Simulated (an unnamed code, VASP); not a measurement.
**One calculation of Ir, two programs**

Contents of INCAR:

```
ALGO     = Normal         # electronic algorithm
EDIFF    = 1E-6           # SCF threshold, eV
ENCUT    = 500            # plane-wave cutoff, eV
GGA_COMPAT= False        
ISIF     = 2              # what is computed and relaxed
ISMEAR   = -1             # smearing method
LASPH    = True           # aspherical terms in the spheres
LCHARG   = False          # write CHGCAR
LREAL    = False          # projectors in reciprocal space
LWAVE    = False          # write WAVECAR
NBANDS   = 26             # bands
NELM     = 120            # most SCF steps
PREC     = Accurate       # precision mode
SIGMA    = 0.1            # smearing width, eV
```

KPOINTS

```
k-points
0
Gamma
  15 15 4
```

POSCAR

```
Ir
1.0
    2.6605481531      0.0000000000      0.0000000000
   -1.3302740766      2.3041022886      0.0000000000
    0.0000000000      0.0000000000      8.6920965195
Ir
4
Direct
    1.0000000000      1.0000000000      1.0000000000
    1.0000000000      1.0000000000      0.5000000000
    0.3333333333      0.6666666667      0.2500000000
    0.6666666667      0.3333333333      0.7500000000
```

Input for the unnamed code:

```yaml
crystal:
  lattice:
    - [2.6605481531, 0.0, 0.0]
    - [-1.3302740766, 2.3041022886, 0.0]
    - [0.0, 0.0, 8.6920965195]
  atoms:
    - { symbol: Ir, position: [1.0, 1.0, 1.0] }
    - { symbol: Ir, position: [1.0, 1.0, 0.5] }
    - { symbol: Ir, position: [0.3333333333, 0.6666666667, 0.25] }
    - { symbol: Ir, position: [0.6666666667, 0.3333333333, 0.75] }
hamiltonian:
  xc: lda
  pseudopotentials:
    kind: paw
    paw:
      Ir: "pseudopotentials/Ir.paw"
basis:
  ecutwfc: 420
  fft_grid_basis: typed
kpoints:
  mp_grid: { grid: [15, 15, 4], shift: [0, 0, 0] }
magnetization:
  spin_polarized: false
scf:
  occupations: { method: fermi_dirac, width: 0.1 }
  lower_state_search: "off"
output:
  stress: true
```

Alike in both runs: task single point; functional LDA; k mesh 15 × 15 × 4; occupations fermi-dirac, width 0.1 eV; no spin polarisation.

|  | VASP | unnamed code |
| --- | --- | --- |
| version | VASP 6.6.1 | unnamed code |
| potentials or method | VASP PAW LDA potentials, release 64 (Ir), cutoff 500 eV | plane waves (420 eV) with PAW, scalar-relativistic |
| valence electrons in the cell | 36 | 68 |

```csv
,VASP,unnamed code,unnamed code less VASP
pressure (GPa),21.2,18.0,-3.11
"traceless stress, the component that is largest in VASP (GPa)",0.14,0.15,+0.010
```

LDA's correlation is that of Perdew and Zunger in VASP and of Perdew and Wang (1992) in the unnamed code. VASP's potentials hold 36 valence electrons a cell and the unnamed code's 68, so a difference there can come from the potentials and not from the codes.

Neither program's run includes spin-orbit coupling.
